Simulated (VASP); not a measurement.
# MoSe2 in VASP: a series of runs

The runs below take MoSe2 through single point, with PBE+D3(BJ).

Everything below comes from runs of VASP 6.6.1. Logs are shortened: lines on timing, memory, paths and dates and some standing lists are left out, and cuts for length are marked.

## Step 1: The cell of the first run

The cell holds a slab with vacuum, 3 atoms: a = 3.342 Å, b = 3.342 Å, c = 32.000 Å, α = 90.00°, β = 90.00°, γ = 120.00°.

## Step 2: Single point, PBE+D3(BJ)

The input, INCAR:

```
SYSTEM = MoSe2
PREC = Accurate
ENCUT = 400
EDIFF = 1E-6
ISMEAR = 0
SIGMA = 0.1
LREAL = .FALSE.
LASPH = .TRUE.
NELM = 120
ALGO = Normal
ISIF = 2
LWAVE = .FALSE.
LCHARG = .FALSE.
LDIPOL = .TRUE.
IDIPOL = 3
DIPOL = 0.5 0.5 0.500
GGA = PE
IVDW = 12
NBANDS = 20
GGA_COMPAT = .FALSE.
NELMDL = -8
```

The input, KPOINTS:

```
regular mesh
0
G
  15 15 1
  0 0 0
```

The input, POSCAR:

```
MoSe2
1.0
    3.3420000000      0.0000000000      0.0000000000
   -1.6710000000      2.8942568995      0.0000000000
    0.0000000000      0.0000000000     32.0000000000
Mo Se
1 2
Direct
    0.0000000000      0.0000000000      0.5000000000
    0.3333333333      0.6666666667      0.5542500000
    0.6666666667      0.3333333333      0.4457500000
```

Potentials or basis: VASP PAW PBE potentials, release 64 (Mo_sv, Se).

Command:

```bash
cat potpaw_PBE.64/Mo_sv/POTCAR potpaw_PBE.64/Se/POTCAR > POTCAR
mpirun -np 1 vasp_std > vasp.out
```

OUTCAR:

```text
SYSTEM = MoSe2
   PREC = Accurate
   ENCUT = 400
   EDIFF = 1E-6
   ISMEAR = 0
   LREAL = .FALSE.
   LASPH = .TRUE.
   NELM = 120
   ISIF = 2
   GGA = PE
   IVDW = 12
   NELMDL = -8
 IVDW          = 12

 ion  position               nearest neighbor table
   1  0.000  0.000  0.500-   2 2.60   3 2.60   3 2.60   2 2.60   3 2.60   2 2.60
   2  0.333  0.667  0.554-   1 2.60   1 2.60   1 2.60
   3  0.667  0.333  0.446-   1 2.60   1 2.60   1 2.60

  LATTYP: Found a hexagonal cell.
 ALAT       =     3.3420000000
 C/A-ratio  =     9.5751047277

  Lattice vectors:

 A1 = (   3.3420000000,   0.0000000000,   0.0000000000)
 A2 = (  -1.6710000000,   2.8942568995,   0.0000000000)
 A3 = (   0.0000000000,   0.0000000000,  32.0000000000)

Analysis of symmetry for initial positions (statically):
=====================================================================
 Subroutine PRICEL returns:
 Original cell was already a primitive cell.

 Routine SETGRP: Setting up the symmetry group for a
 hexagonal supercell.

 Subroutine GETGRP returns: Found 12 space group operations
 (whereof 12 operations were pure point group operations)
 out of a pool of 24 trial point group operations.

The static configuration has the point symmetry D_3d.

Analysis of symmetry for dynamics (positions and initial velocities):
=====================================================================
 Subroutine PRICEL returns:
 Original cell was already a primitive cell.

 Routine SETGRP: Setting up the symmetry group for a
 hexagonal supercell.

 Subroutine GETGRP returns: Found 12 space group operations
 (whereof 12 operations were pure point group operations)
 out of a pool of 24 trial point group operations.

The dynamic configuration has the point symmetry D_3d.

 Subroutine INISYM returns: Found 12 space group operations
 (whereof 12 operations are pure point group operations),
 and found     1 'primitive' translations

----------------------------------------------------------------------------------------

                                     Primitive cell

  volume of cell :     309.5234

  direct lattice vectors                    reciprocal lattice vectors
     3.342000000  0.000000000  0.000000000     0.299222023  0.172755915  0.000000000
    -1.671000000  2.894256900  0.000000000     0.000000000  0.345511831  0.000000000
     0.000000000  0.000000000 32.000000000     0.000000000  0.000000000  0.031250000

  length of vectors
     3.342000000  3.342000000 32.000000000     0.345511831  0.345511831  0.031250000

  position of ions in fractional coordinates (direct lattice)
     0.000000000  0.000000000  0.500000000
     0.333333333  0.666666667  0.554250000
     0.666666667  0.333333333  0.445750000

  ion indices of the primitive-cell ions
   primitive index   ion index
                 1           1
                 2           2
                 3           3

----------------------------------------------------------------------------------------

 KPOINTS: regular mesh

Automatic generation of k-mesh.
 Grid dimensions read from file:
 generate k-points for:   15   15    1

 Generating k-lattice:

  Cartesian coordinates                     Fractional coordinates (reciprocal lattice)
     0.019948135  0.011517061  0.000000000     0.066666667  0.000000000  0.000000000
     0.000000000  0.023034122  0.000000000     0.000000000  0.066666667  0.000000000
     0.000000000  0.000000000  0.031250000     0.000000000  0.000000000  1.000000000

  Length of vectors
     0.023034122  0.023034122  0.031250000

  Shift w.r.t. Gamma in fractional coordinates (k-lattice)
     0.000000000  0.000000000  0.000000000

 Subroutine IBZKPT returns following result:
 ===========================================

 Found     27 irreducible k-points:

 Following reciprocal coordinates:
            Coordinates               Weight
  0.000000  0.000000  0.000000      1.000000
  0.066667  0.000000  0.000000      6.000000
  0.133333  0.000000  0.000000      6.000000
  0.200000 -0.000000  0.000000      6.000000
  0.266667  0.000000  0.000000      6.000000
  0.333333  0.000000  0.000000      6.000000
[... 16 lines left out ...]
  0.333333  0.200000  0.000000     12.000000
  0.400000  0.200000  0.000000      6.000000
 [... further k-points ...]
   k-points           NKPTS =     27   k-points in BZ     NKDIM =     27   number of bands    NBANDS=     20
   number of dos      NEDOS =    301   number of ions     NIONS =      3
   total plane-waves  NPLWV = 120960
   dimension x,y,z NGX =    24 NGY =   24 NGZ =  210
   dimension x,y,z NGXF=    48 NGYF=   48 NGZF=  420
   ions per type =               1   2
   NGX,Y,Z   is equivalent  to a cutoff of  11.94, 11.94, 10.91 a.u.
   NGXF,Y,Z  is equivalent  to a cutoff of  23.88, 23.88, 21.82 a.u.
 SYSTEM =  MoSe2
   PREC   = accura    normal or accurate (medium, high low for compatibility)
   ISTART =      0    job   : 0-new  1-cont  2-samecut
   ICHARG =      2    charge: 1-file 2-atom 10-const
   ISPIN  =      1    spin polarized calculation?
   LNONCOLLINEAR =      F non collinear calculations
   LSORBIT =      F    spin-orbit coupling
   LASPH  =      T    aspherical Exc in radial PAW
   ENCUT  =  400.0 eV  29.40 Ry    5.42 a.u.   5.45  5.45 52.18*2*pi/ulx,y,z
   NELM   =    120;   NELMIN=  2; NELMDL= -8     # of ELM steps
   EDIFF  = 0.1E-05   stopping-criterion for ELM
   LREAL  =      F    real-space projection
[... 7 lines left out ...]
   TEBEG  =    0.0;   TEEND  =   0.0 temperature during run
   PSTRESS=    0.0 pullay stress
   NELECT =      26.0000    total number of electrons
   NUPDOWN=      -1.0000    fix difference up-down
   EMIN   =  10.00;   EMAX   =-10.00  energy-range for DOS
   EFERMI =   0.00;   METHOD = LEGACY
   ISMEAR =     0;   SIGMA  =   0.10  broadening in eV -4-tet -1-fermi 0-gaus
   EFERMI_NEDOS =   21; number of points for ismear=-14 and -15
   IALGO  =     38    algorithm
   IMIX   =      4    mixing-type and parameters
     AMIX     =   0.40;   BMIX     =  1.00
     AMIX_MAG =   1.60;   BMIX_MAG =  1.00
  volume/ion in A,a.u.               =     103.17       696.26
  Fermi-wavevector in a.u.,A,eV,Ry     =   0.716971  1.354878  6.994035  0.514047
  Thomas-Fermi vector in A             =   1.805530
   LORBIT       =      0    0 simple, 1 ext, 2 COOP (PROOUT), +10 PAW based schemes
   GGA     = PE    functional components
   LHFCALC =     F    Hartree Fock is set to
   AEXX    =    0.0000 exact exchange contribution
   IVDW    =    12    specifies the selected vdW correction
   LEPSILON=     F    determine dielectric tensor
   LRPA    =     F    only Hartree local field effects (RPA)
 non-spin polarized calculation
 Gauss-broadening in eV      SIGMA  =   0.10
  energy-cutoff  :      400.00
  volume of cell :      309.52
 maximum number of plane-waves:      5745
 NGX is ok and might be reduce to    24
   NGX = 11   NGY = 11   NGZ =105

 number of electron      26.0000002 magnetization

 dipolmoment           0.000000      0.000000     -0.000000 electrons x Angstroem

 Free energy of the ion-electron system (eV)
  ---------------------------------------------------
  ext. energy  EPLUGINS =         0.00000000
  ---------------------------------------------------
  free energy    TOTEN  =       -19.24535863 eV

  energy without entropy =      -19.23652008  energy(sigma->0) =      -19.24093935

 E-fermi :  -2.3440     XC(G=0):  -2.5180

 val. band max:       -2.3698612046   @ k =   0.2000   0.2000   0.0000
 cond. band min:      -2.3368547333   @ k =   0.2667   0.2667   0.0000
 fundamental gap:      0.0330064712
 Fermi energy:        -2.3440258829

 k-point     1 :       0.0000    0.0000    0.0000
  band No.  band energies     occupation
      1     -64.0441      2.00000
      2     -38.0919      2.00000
      3     -38.0522      2.00000
      4     -38.0522      2.00000
      5     -17.0266      2.00000
      6     -16.2671      2.00000
[... 12 lines left out ...]
     19       1.8212      0.00000
     20       2.2616      0.00000

 k-point     2 :       0.0667    0.0000    0.0000
  band No.  band energies     occupation
      1     -64.0433      2.00000
      2     -38.0900      2.00000
      3     -38.0615      2.00000
      4     -38.0543      2.00000
      5     -16.9676      2.00000
      6     -16.2364      2.00000
[... 12 lines left out ...]
     19       1.9148      0.00000
     20       2.3458      0.00000

 k-point     3 :       0.1333    0.0000    0.0000
  band No.  band energies     occupation
      1     -64.0410      2.00000
      2     -38.0878      2.00000
      3     -38.0845      2.00000
      4     -38.0604      2.00000
      5     -16.7955      2.00000
      6     -16.1470      2.00000
[... 12 lines left out ...]
     19       2.1739      0.00000
     20       2.5914      0.00000

 k-point     4 :       0.2000   -0.0000    0.0000
  band No.  band energies     occupation
      1     -64.0376      2.00000
      2     -38.1262      2.00000
      3     -38.0770      2.00000
      4     -38.0694      2.00000
      5     -16.5266      2.00000
      6     -16.0072      2.00000
[... 12 lines left out ...]
     19       2.5824      0.00000
     20       2.9914      0.00000

 k-point     5 :       0.2667    0.0000    0.0000
  band No.  band energies     occupation
      1     -64.0337      2.00000
      2     -38.1701      2.00000
      3     -38.0797      2.00000
      4     -38.0680      2.00000
      5     -16.1942      2.00000
      6     -15.8276      2.00000
[... 12 lines left out ...]
     19       3.1080      0.00000
     20       3.5409      0.00000

 k-point     6 :       0.3333    0.0000    0.0000
  band No.  band energies     occupation
      1     -64.0300      2.00000
      2     -38.2120      2.00000
      3     -38.0896      2.00000
      4     -38.0595      2.00000
      5     -15.8687      2.00000
      6     -15.6071      2.00000
[... 12 lines left out ...]
     19       3.4244      0.00000
     20       3.7659      0.00000

 k-point     7 :       0.4000    0.0000    0.0000
  band No.  band energies     occupation
      1     -64.0270      2.00000
      2     -38.2443      2.00000
      3     -38.0972      2.00000
      4     -38.0528      2.00000
      5     -15.6512      2.00000
      6     -15.3449      2.00000
[... 12 lines left out ...]
     19       3.0850      0.00000
     20       4.3034      0.00000
[... 277 lines left out ...]
 k-point    20 :       0.4000    0.1333    0.0000
  band No.  band energies     occupation
      1     -64.0247      2.00000
      2     -38.2508      2.00000
      3     -38.1237      2.00000
      4     -38.0474      2.00000
      5     -15.4497      2.00000
      6     -15.1406      2.00000
[... 12 lines left out ...]
     19       3.3776      0.00000
     20       5.1100      0.00000

 k-point    21 :       0.2000    0.2000    0.0000
  band No.  band energies     occupation
      1     -64.0291      2.00000
      2     -38.2026      2.00000
      3     -38.1119      2.00000
      4     -38.0574      2.00000
      5     -15.7437      2.00000
      6     -15.6041      2.00000
[... 12 lines left out ...]
     19       3.8310      0.00000
     20       4.2143      0.00000

 k-point    22 :       0.2667    0.2000    0.0000
  band No.  band energies     occupation
      1     -64.0263      2.00000
      2     -38.2223      2.00000
      3     -38.1302      2.00000
      4     -38.0511      2.00000
      5     -15.4880      2.00000
      6     -15.4100      2.00000
[... 12 lines left out ...]
     19       4.0016      0.00000
     20       4.2687      0.00000

 k-point    23 :       0.3333    0.2000    0.0000
  band No.  band energies     occupation
      1     -64.0244      2.00000
      2     -38.2346      2.00000
      3     -38.1435      2.00000
      4     -38.0469      2.00000
      5     -15.3721      2.00000
      6     -15.1935      2.00000
[... 12 lines left out ...]
     19       3.7664      0.00000
     20       4.8377      0.00000

 k-point    24 :       0.4000    0.2000    0.0000
  band No.  band energies     occupation
      1     -64.0238      2.00000
      2     -38.2388      2.00000
      3     -38.1485      2.00000
      4     -38.0453      2.00000
      5     -15.3329      2.00000
      6     -15.1087      2.00000
[... 12 lines left out ...]
     19       3.6083      0.00000
     20       5.3286      0.00000

 [... further k-points ...]

------------------------ aborting loop because EDIFF is reached ----------------------------------------

 vacuum level on the upper side and lower side of the slab       (xc-potential included)        -0.008        -0.008

 Edisp (eV)   -0.99292

 E8    (eV) :    -0.4569

  FORCE on cell =-STRESS in cart. coord.  units (eV):
  Direction    XX          YY          ZZ          XY          YZ          ZX
  --------------------------------------------------------------------------------------
  -------------------------------------------------------------------------------------
  Total      -2.80366    -2.80366    -2.22430    -0.00000    -0.00000     0.00000
  in kB     -14.51252   -14.51252   -11.51359    -0.00000    -0.00000     0.00000
  external pressure =      -13.51 kB  Pullay stress =        0.00 kB

 VOLUME and BASIS-vectors are now :
 -----------------------------------------------------------------------------
  energy-cutoff  :      400.00
  volume of cell :      309.52
      direct lattice vectors                 reciprocal lattice vectors
     3.342000000  0.000000000  0.000000000     0.299222023  0.172755915  0.000000000
    -1.671000000  2.894256900  0.000000000     0.000000000  0.345511831  0.000000000
     0.000000000  0.000000000 32.000000000     0.000000000  0.000000000  0.031250000

 POSITION                                       TOTAL-FORCE (eV/Angst)
 -----------------------------------------------------------------------------------
      0.00000      0.00000     16.00000        -0.000000      0.000000      0.000000
     -0.00000      1.92950     17.73600         0.000000     -0.000000     -0.606511
      1.67100      0.96475     14.26400        -0.000000      0.000000      0.606511
 -----------------------------------------------------------------------------------
    total drift:                                0.000000      0.000000      0.000000

  FREE ENERGIE OF THE ION-ELECTRON SYSTEM (eV)
  ---------------------------------------------------
  free  energy   TOTEN  =       -20.2382795469 eV

  energy  without entropy=      -20.2294409890  energy(sigma->0) =      -20.23386027

 vacuum level on the upper side and lower side of the slab         2.233         2.233
```

Run time: 3 min. Hardware: 1 thread of Intel Xeon 8481C, shared host; peak memory 0.39 GiB.

What came out:

- Free energy: -20.2383 eV
- Largest force: 0.607 eV/Å
- Band gap on the k mesh: zero (bands 13 and 14 overlap by 0.29 eV)
- Dispersion energy per atom: -0.331 eV

Forces on the atoms (eV/Å):
```
Mo   0.000  0.000  0.000
Se   0.000  0.000 -0.607
Se   0.000  0.000  0.607
```

(Part 1 of 2 ends here.)

The gap in the log of VASP goes by the Fermi energy; the results here count the filled bands.